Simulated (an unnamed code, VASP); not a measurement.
**One calculation of CoSn3, two programs**

The input INCAR:

```
PREC     = Accurate       # precision mode
ENCUT    = 520            # plane-wave cutoff, eV
EDIFF    = 1E-6           # SCF threshold, eV
ISMEAR   = 0              # smearing method
SIGMA    = 0.1            # smearing width, eV
LREAL    = False          # projectors in reciprocal space
LASPH    = True           # aspherical terms in the spheres
NELM     = 150            # most SCF steps
ALGO     = Normal         # electronic algorithm
ISIF     = 2              # what is computed and relaxed
LWAVE    = False          # write WAVECAR
LCHARG   = False          # write CHGCAR
ISPIN    = 2              # spin polarisation
MAGMOM   = 0 0 0 2        # initial moments
LORBIT   = 11             # projections on sites
LMAXMIX  = 4              # l up to which the mixer works
GGA      = PS             # functional
NBANDS   = 38             # bands
```

KPOINTS

```
Automatic mesh
0
Gamma
  10 10 10
```

The input POSCAR:

```
CoSn3
1.0
    4.3976643260      0.0000000000      0.0000000000
    0.0000000000      4.3976643260      0.0000000000
    0.0000000000      0.0000000000      4.3976643260
Sn Co
3 1
Direct
    0.0000000000      0.5000000000      0.5000000000
    0.5000000000      0.0000000000      0.5000000000
    0.5000000000      0.5000000000      0.0000000000
    0.0000000000      0.0000000000      0.0000000000
```

Input for the unnamed code:

```yaml
crystal:
  lattice:
    - [4.3976643244, 0.0, 0.0]
    - [0.0, 4.3976643244, 0.0]
    - [0.0, 0.0, 4.3976643244]
  atoms:
    - { symbol: Sn, position: [0.0, 0.5, 0.5] }
    - { symbol: Sn, position: [0.5, 0.0, 0.5] }
    - { symbol: Sn, position: [0.5, 0.5, 0.0] }
    - { symbol: Co, position: [0.0, 0.0, 0.0], spin: 2.0 }
basis:
  ecutwfc: 420
kpoints:
  mp_grid: { grid: [10, 10, 10] }
hamiltonian:
  xc: pbesol
scf:
  occupations: { method: gaussian, width: 0.1 }
  lower_state_search: "off"
output:
  forces: true
  stress: true
  eigenvalues: true
  populations: true
magnetization:
  spin_polarized: true
```

Alike in both runs: task single point; functional PBEsol; k mesh 10 × 10 × 10; occupations gaussian, width 0.1 eV; collinear spin.

```csv
,VASP,unnamed code
version,VASP 6.6.1,unnamed code
potentials or method,"VASP PAW PBE potentials, release 64 (Sn_d, Co)","scalar-relativistic, plane waves, PAW"
plane-wave cutoff (eV),520,420
valence electrons in the cell,51,59
```

The unnamed code gave:

```
gap on the k mesh at the Fermi level (eV)                     : none
pressure (GPa)                                                : 0.0
net moment per atom (μB)                                      : 0.32
size of the moment on the site where the two differ most (μB) : 1.33
```

Question: Which values does VASP return?

Answer: gap on the k mesh at the Fermi level (eV): none; pressure (GPa): 0.0; net moment per atom (μB): 0.31; size of the moment on the site where the two differ most (μB): 1.29.

VASP's potentials were made for PBE, not for PBEsol. Site moments also hang on the region over which each program counts them. A gap of «none» marks a metal or a gap that the smearing closes. VASP's potentials hold 51 valence electrons a cell and the unnamed code's 59, so a difference there can come from the potentials and not from the codes.

Time and hardware:

|  | unnamed code | VASP |
| --- | --- | --- |
| wall time | 35 s | not given |
| run on | 1 thread | 1 core |
| processor | AMD EPYC 7R43 (Zen 3) | Intel Xeon 8481C |
| launch command | `dft run input.yaml --threads 1 --pin off --max-ram 2560MiB --backend cpu --events-out ev --progress --plain --runs-dir out` | `mpirun -np 1 vasp_std > vasp.out` |

Each run was timed once on a host shared with other jobs, which can slow it. A run may also have computed things that aren't shown. The unnamed code was a development build. These times show the scale of the cost.
